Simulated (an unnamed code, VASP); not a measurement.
**One calculation of Si, two programs**

```xyz
2
Lattice="0.0524 2.7200 2.7200 2.7200 0.0524 2.7200 2.7200 2.7200 0.0524" Properties=species:S:1:pos:R:3 pbc="T T T"
Si    0.0070    0.0070    0.0070
Si    1.3661    1.3661    1.3661
```

Change from the starting cell: epitaxial_111 strain -2.0%.

Alike in both runs: task single point; functional HSE06; k mesh 6 × 6 × 6; no spin polarisation.

|  | VASP | unnamed code |
| --- | --- | --- |
| version | VASP 6.6.1 | unnamed code |
| potentials or method | VASP PAW PBE potentials, release 64 (Si) | plane waves, PAW |
| plane-wave cutoff (eV) | 400 | 420 |
| occupations | gaussian, width 0.01 eV | fixed |
| valence electrons in the cell | 8 | 8 |

```tsv
	VASP	unnamed code	unnamed code less VASP
gap on the k mesh at the Fermi level (eV)	0.99	0.98	-0.011
pressure (GPa)	2.7	3.1	+0.37
traceless stress, the component that is largest in VASP (GPa)	-1.65	-1.64	+0.012
rms of the force components (eV/Å)	0.004	0.001	-0.0024
```

Atom by atom the forces differ by 0.002 eV/Å (rms over components). The unnamed code's warnings: stress exchange threshold loose, stress scf threshold loose.
